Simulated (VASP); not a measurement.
# CdSe (v.n2) in VASP: single point with PBE

Aim: the single point of CdSe (v.n2) with PBE.

Program: VASP 6.6.1. These are calculated values, not measurements. Logs are shortened: lines on timing, memory, paths and dates and some standing lists are left out, and cuts for length are marked.

### 1 The cell of the first run

The cell holds a slab with vacuum, 12 atoms: a = 4.382 Å, b = 6.196 Å, c = 24.954 Å, α = 90.00°, β = 90.00°, γ = 90.00°.

### 2 Single point, PBE

File INCAR:

```
SYSTEM = CdSe
PREC     = Accurate       ! precision mode
ENCUT    = 520            ! plane-wave cutoff, eV
EDIFF    = 1E-7           ! SCF threshold, eV
ISMEAR   = 0              ! smearing method
SIGMA    = 0.03           ! smearing width, eV
LREAL    = .False.        ! projectors in reciprocal space
LASPH    = .True.         ! aspherical terms in the spheres
NELM     = 100            ! most SCF steps
ALGO     = Normal         ! electronic algorithm
ISIF     = 2              ! what is computed and relaxed
LWAVE    = .False.        ! write WAVECAR
LCHARG   = .False.        ! write CHGCAR
LDIPOL   = .True.       
IDIPOL   = 3            
DIPOL    = 0.5 0.5 0.500
GGA      = PE             ! functional
NBANDS   = 66             ! bands
```

File KPOINTS:

```
regular mesh
0
Gamma
  6 4 1
  0 0 0
```

File POSCAR:

```
CdSe
1.0
    4.3815181346      0.0000000000      0.0000000000
    0.0000000000      6.1964023198      0.0000000000
    0.0000000000      0.0000000000     24.9538171763
Cd Se
6 6
Direct
    0.0000000000      0.0543966404      0.3019644083
    0.5000000000      0.4838398307      0.3624427453
    0.0000000000     -0.0131974205      0.4595444376
    0.5000000000      0.4868007248      0.5404557141
    0.0000000000     -0.0161641111      0.6375572912
    0.5000000000      0.5543921484      0.6980356632
    0.5000000000      0.2527611797      0.2729622875
    0.0000000000      0.7340735704      0.3709236393
    0.5000000000      0.2381358265      0.4533532273
    0.0000000000      0.7381345610      0.5466466916
    0.5000000000      0.2340697773      0.6290761837
    0.0000000000      0.7527572723      0.7270377109
```

Potentials or basis: VASP PAW PBE potentials, release 64 (Cd, Se).

On the command line:

```console
> cat potpaw_PBE.64/Cd/POTCAR potpaw_PBE.64/Se/POTCAR > POTCAR
> mpirun -np 1 vasp_std > vasp.out
```

OUTCAR:

```text
SYSTEM = CdSe
   PREC = Accurate
   ENCUT = 520
   EDIFF = 1E-7
   ISMEAR = 0
   LREAL = .False.
   LASPH = .True.
   NELM = 100
   ISIF = 2
   GGA = PE

 ion  position               nearest neighbor table
   1  0.000  0.054  0.302-   7 2.61   7 2.61   8 2.63   2 3.76   2 3.76
   2  0.500  0.484  0.362-   7 2.65   8 2.69   8 2.69   9 2.73   1 3.76   1 3.76
   3  0.000  0.987  0.460-  10 2.66   9 2.69   9 2.69   8 2.71
   4  0.500  0.487  0.540-   9 2.66  10 2.69  10 2.69  11 2.71
   5  0.000  0.984  0.638-  12 2.65  11 2.69  11 2.69  10 2.73   6 3.76   6 3.76
   6  0.500  0.554  0.698-  12 2.61  12 2.61  11 2.63   5 3.76   5 3.76
   7  0.500  0.253  0.273-   1 2.61   1 2.61   2 2.65
   8  0.000  0.734  0.371-   1 2.63   2 2.69   2 2.69   3 2.71
   9  0.500  0.238  0.453-   4 2.66   3 2.69   3 2.69   2 2.73
  10  0.000  0.738  0.547-   3 2.66   4 2.69   4 2.69   5 2.73
  11  0.500  0.234  0.629-   6 2.63   5 2.69   5 2.69   4 2.71
  12  0.000  0.753  0.727-   6 2.61   6 2.61   5 2.65

  LATTYP: Found a simple orthorhombic cell.
 ALAT       =     4.3815181346
 B/A-ratio  =     1.4142135510
 C/A-ratio  =     5.6952445271

  Lattice vectors:

 A1 = (   4.3815181346,   0.0000000000,   0.0000000000)
 A2 = (   0.0000000000,   6.1964023198,   0.0000000000)
 A3 = (   0.0000000000,   0.0000000000,  24.9538171763)

Analysis of symmetry for initial positions (statically):
=====================================================================
 Subroutine PRICEL returns:
 Original cell was already a primitive cell.

 Routine SETGRP: Setting up the symmetry group for a
 simple orthorhombic supercell.

 Subroutine GETGRP returns: Found  4 space group operations
 (whereof  2 operations were pure point group operations)
 out of a pool of  8 trial point group operations.

The static configuration has the point symmetry C_1h.
 The point group associated with its full space group is C_2v.

Analysis of symmetry for dynamics (positions and initial velocities):
=====================================================================
 Subroutine PRICEL returns:
 Original cell was already a primitive cell.

 Routine SETGRP: Setting up the symmetry group for a
 simple orthorhombic supercell.

 Subroutine GETGRP returns: Found  4 space group operations
 (whereof  2 operations were pure point group operations)
 out of a pool of  8 trial point group operations.

The dynamic configuration has the point symmetry C_1h.
 The point group associated with its full space group is C_2v.

 Subroutine INISYM returns: Found  4 space group operations
 (whereof  2 operations are pure point group operations),
 and found     1 'primitive' translations

----------------------------------------------------------------------------------------

                                     Primitive cell

  volume of cell :     677.4874

  direct lattice vectors                    reciprocal lattice vectors
     4.381518135  0.000000000  0.000000000     0.228231396  0.000000000  0.000000000
     0.000000000  6.196402320  0.000000000     0.000000000  0.161383969  0.000000000
     0.000000000  0.000000000 24.953817176     0.000000000  0.000000000  0.040074029

  length of vectors
     4.381518135  6.196402320 24.953817176     0.228231396  0.161383969  0.040074029

  position of ions in fractional coordinates (direct lattice)
     0.000000000  0.054396640  0.301964408
     0.500000000  0.483839831  0.362442745
     0.000000000  0.986802580  0.459544438
     0.500000000  0.486800725  0.540455714
     0.000000000  0.983835889  0.637557291
     0.500000000  0.554392148  0.698035663
     0.500000000  0.252761180  0.272962288
     0.000000000  0.734073570  0.370923639
     0.500000000  0.238135826  0.453353227
     0.000000000  0.738134561  0.546646692
     0.500000000  0.234069777  0.629076184
     0.000000000  0.752757272  0.727037711

  ion indices of the primitive-cell ions
   primitive index   ion index
                 1           1
                 2           2
                 3           3
                 4           4
                 5           5
                 6           6
                 7           7
                 8           8
                 9           9
                10          10
                11          11
                12          12

----------------------------------------------------------------------------------------

 KPOINTS: regular mesh

Automatic generation of k-mesh.
 Grid dimensions read from file:
 generate k-points for:    6    4    1

 Generating k-lattice:

  Cartesian coordinates                     Fractional coordinates (reciprocal lattice)
     0.038038566  0.000000000  0.000000000     0.166666667  0.000000000  0.000000000
     0.000000000  0.040345992  0.000000000     0.000000000  0.250000000  0.000000000
     0.000000000  0.000000000  0.040074029     0.000000000  0.000000000  1.000000000

  Length of vectors
     0.038038566  0.040345992  0.040074029

  Shift w.r.t. Gamma in fractional coordinates (k-lattice)
     0.000000000  0.000000000  0.000000000

 Subroutine IBZKPT returns following result:
 ===========================================

 Found     12 irreducible k-points:

 Following reciprocal coordinates:
            Coordinates               Weight
  0.000000  0.000000  0.000000      1.000000
  0.166667  0.000000  0.000000      2.000000
  0.333333  0.000000  0.000000      2.000000
  0.500000  0.000000  0.000000      1.000000
  0.000000  0.250000  0.000000      2.000000
  0.166667  0.250000  0.000000      4.000000
  0.333333  0.250000  0.000000      4.000000
  0.500000  0.250000  0.000000      2.000000
  0.000000  0.500000  0.000000      1.000000
  0.166667  0.500000  0.000000      2.000000
  0.333333  0.500000  0.000000      2.000000
  0.500000  0.500000  0.000000      1.000000
   k-points           NKPTS =     12   k-points in BZ     NKDIM =     12   number of bands    NBANDS=     66
   number of dos      NEDOS =    301   number of ions     NIONS =     12
   total plane-waves  NPLWV = 331776
   dimension x,y,z NGX =    36 NGY =   48 NGZ =  192
   dimension x,y,z NGXF=    72 NGYF=   96 NGZF=  384
   ions per type =               6   6
   NGX,Y,Z   is equivalent  to a cutoff of  13.66, 12.88, 12.79 a.u.
   NGXF,Y,Z  is equivalent  to a cutoff of  27.32, 25.76, 25.58 a.u.
 SYSTEM =  CdSe
   PREC   = accura    normal or accurate (medium, high low for compatibility)
   ISTART =      0    job   : 0-new  1-cont  2-samecut
   ICHARG =      2    charge: 1-file 2-atom 10-const
   ISPIN  =      1    spin polarized calculation?
   LNONCOLLINEAR =      F non collinear calculations
   LSORBIT =      F    spin-orbit coupling
   LASPH  =      T    aspherical Exc in radial PAW
   ENCUT  =  520.0 eV  38.22 Ry    6.18 a.u.   8.15 11.52 46.40*2*pi/ulx,y,z
   NELM   =    100;   NELMIN=  2; NELMDL= -5     # of ELM steps
   EDIFF  = 0.1E-06   stopping-criterion for ELM
   LREAL  =      F    real-space projection
   EDIFFG = 0.1E-05   stopping-criterion for IOM
   NSW    =      0    number of steps for IOM
   IBRION =     -1    ionic relax: 0-MD 1-quasi-New 2-CG
   NFREE  =      0    steps in history (QN), initial steepest desc. (CG)
   ISIF   =      2    stress and relaxation
   ISYM   =      2    0-nonsym 1-usesym 2-fastsym
   POTIM  = 0.5000    time-step for ionic-motion
   TEBEG  =    0.0;   TEEND  =   0.0 temperature during run
   PSTRESS=    0.0 pullay stress
   NELECT =     108.0000    total number of electrons
   NUPDOWN=      -1.0000    fix difference up-down
   EMIN   =  10.00;   EMAX   =-10.00  energy-range for DOS
   EFERMI =   0.00;   METHOD = LEGACY
   ISMEAR =     0;   SIGMA  =   0.03  broadening in eV -4-tet -1-fermi 0-gaus
   EFERMI_NEDOS =   21; number of points for ismear=-14 and -15
   IALGO  =     38    algorithm
   IMIX   =      4    mixing-type and parameters
     AMIX     =   0.40;   BMIX     =  1.00
     AMIX_MAG =   1.60;   BMIX_MAG =  1.00
  volume/ion in A,a.u.               =      56.46       380.99
  Fermi-wavevector in a.u.,A,eV,Ry     =   0.887665  1.677443 10.720695  0.787949
  Thomas-Fermi vector in A             =   2.008993
   LORBIT       =      0    0 simple, 1 ext, 2 COOP (PROOUT), +10 PAW based schemes
   GGA     = PE    functional components
   LHFCALC =     F    Hartree Fock is set to
   AEXX    =    0.0000 exact exchange contribution
   IVDW    =     0    specifies the selected vdW correction
   LEPSILON=     F    determine dielectric tensor
   LRPA    =     F    only Hartree local field effects (RPA)
 non-spin polarized calculation
 Gauss-broadening in eV      SIGMA  =   0.03
  energy-cutoff  :      520.00
  volume of cell :      677.49
 maximum number of plane-waves:     18308
 NGX is ok and might be reduce to    36
   NGX = 17   NGY = 23   NGZ = 93

 number of electron     107.9999999 magnetization

 dipolmoment           0.000000      0.000000      0.000076 electrons x Angstroem

 Free energy of the ion-electron system (eV)
  ---------------------------------------------------
  ext. energy  EPLUGINS =         0.00000000
  ---------------------------------------------------
  free energy    TOTEN  =       -32.09538340 eV

  energy without entropy =      -32.09538340  energy(sigma->0) =      -32.09538340

 E-fermi :  -2.2445     XC(G=0):  -5.0111

 val. band max:       -2.4286096882   @ k =   0.0000   0.0000   0.0000
 cond. band min:      -1.3107121796   @ k =   0.0000   0.0000   0.0000
 fundamental gap:      1.1178975086
 Fermi energy:        -2.2444553903

 k-point     1 :       0.0000    0.0000    0.0000
  band No.  band energies     occupation
      1     -14.6684      2.00000
      2     -14.5689      2.00000
      3     -14.3832      2.00000
      4     -14.2733      2.00000
      5     -14.1214      2.00000
      6     -14.1206      2.00000
[... 817 lines left out ...]
     65       3.6048      0.00000
     66       3.6049      0.00000

------------------------ aborting loop because EDIFF is reached ----------------------------------------

 vacuum level on the upper side and lower side of the slab       (xc-potential included)        -0.124        -0.124

  FORCE on cell =-STRESS in cart. coord.  units (eV):
  Direction    XX          YY          ZZ          XY          YZ          ZX
  --------------------------------------------------------------------------------------
  -------------------------------------------------------------------------------------
  Total       -0.5937166      0.1015951      0.4575668      0.0000000      0.0000000      0.0000000
  in kB       -1.4040694      0.2402603      1.0820912      0.0000000      0.0000000      0.0000000
  external PRESSURE =      -0.0272393 kB  Pullay stress =       0.0000000 kB

 VOLUME and BASIS-vectors are now :
 -----------------------------------------------------------------------------
  energy-cutoff  :      520.00
  volume of cell :      677.49
      direct lattice vectors                 reciprocal lattice vectors
     4.381518135  0.000000000  0.000000000     0.228231396  0.000000000  0.000000000
     0.000000000  6.196402320  0.000000000     0.000000000  0.161383969  0.000000000
     0.000000000  0.000000000 24.953817176     0.000000000  0.000000000  0.040074029

 POSITION                                       TOTAL-FORCE (eV/Angst)
 -----------------------------------------------------------------------------------
      0.00000      0.33706      7.53516         0.000000     -0.004918     -0.003936
      2.19076      2.99807      9.04433         0.000000      0.001434      0.004585
      0.00000      6.11463     11.46739         0.000000      0.001385     -0.000634
      2.19076      3.01641     13.48643         0.000000      0.001385      0.000634
      0.00000      6.09624     15.90949         0.000000      0.001434     -0.004585
      2.19076      3.43524     17.41865         0.000000     -0.004918      0.003936
      2.19076      1.56621      6.81145         0.000000      0.012540     -0.042039
      0.00000      4.54862      9.25596         0.000000     -0.008872      0.004555
      2.19076      1.47559     11.31289         0.000000     -0.001570     -0.004249
      0.00000      4.57378     13.64092         0.000000     -0.001570      0.004249
      2.19076      1.45039     15.69785         0.000000     -0.008872     -0.004555
      0.00000      4.66439     18.14237         0.000000      0.012540      0.042039
 -----------------------------------------------------------------------------------
    total drift:                                0.000000     -0.031969      0.008031

  FREE ENERGIE OF THE ION-ELECTRON SYSTEM (eV)
  ---------------------------------------------------
  free  energy   TOTEN  =       -32.0953833957 eV

  energy  without entropy=      -32.0953833957  energy(sigma->0) =      -32.09538340

 vacuum level on the upper side and lower side of the slab         3.150         3.149
```

It took 13 min on 1 thread of Intel Xeon Platinum 8375C at 2.90GHz (Ice Lake), shared host; peak memory 0.92 GiB.

What came out:

```
Free energy            : -32.0954 eV
Largest force          : 0.044 eV/Å
Band gap on the k mesh : 1.12 eV, direct
```

Forces on the atoms (eV/Å):
```
Cd   0.000 -0.005 -0.004
Cd   0.000  0.001  0.005
Cd   0.000  0.001 -0.001
Cd   0.000  0.001  0.001
Cd   0.000  0.001 -0.005
Cd   0.000 -0.005  0.004
Se   0.000  0.013 -0.042
Se   0.000 -0.009  0.005
Se   0.000 -0.002 -0.004
Se   0.000 -0.002  0.004
Se   0.000 -0.009 -0.005
Se   0.000  0.013  0.042
```
